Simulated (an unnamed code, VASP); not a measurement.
# One calculation of CaB6, two programs

```
CELL_PARAMETERS angstrom
4.06324 0.00000 0.00000
0.00000 4.06324 0.00000
0.00000 0.00000 4.06324
ATOMIC_POSITIONS crystal
Ca 0.00000 0.00000 0.00000
B 0.20126 0.50000 0.50000
B 0.50000 0.20126 0.50000
B 0.79874 0.50000 0.50000
B 0.50000 0.79874 0.50000
B 0.50000 0.50000 0.20126
B 0.50000 0.50000 0.79874
```

Alike in both runs: task relaxation of the atoms; functional PBE; k mesh 8 × 8 × 8; occupations gaussian, width 0.01 eV; no spin polarisation.

|  | VASP | unnamed code |
| --- | --- | --- |
| version | VASP 6.6.1 | unnamed code |
| potentials or method | VASP PAW PBE potentials, release 64 (Ca_sv, B) | scalar-relativistic, plane waves, PAW |
| plane-wave cutoff (eV) | 520 | 420 |
| valence electrons in the cell | 28 | 28 |

The unnamed code gave:

* gap on the k mesh at the Fermi level, each at its own relaxed structure (eV): 0.03

Q: Which values does VASP return?

A: gap on the k mesh at the Fermi level, each at its own relaxed structure (eV): 0.02.

The unnamed code's warnings: stress scf threshold loose.

Time and hardware:

- unnamed code: 6.3 s of wall time on 1 thread of an Intel Xeon at 2.3 GHz, started by `dft run input.yaml --threads 1 --pin off --max-ram 2560MiB --backend cpu --events-out ev --progress --plain --runs-dir out`.

Each time is that of a single run on a host shared with other jobs, which can slow it. The unnamed code's time covers its whole relaxation, of 4 steps. The unnamed code was a development build. These times show the scale of the cost.
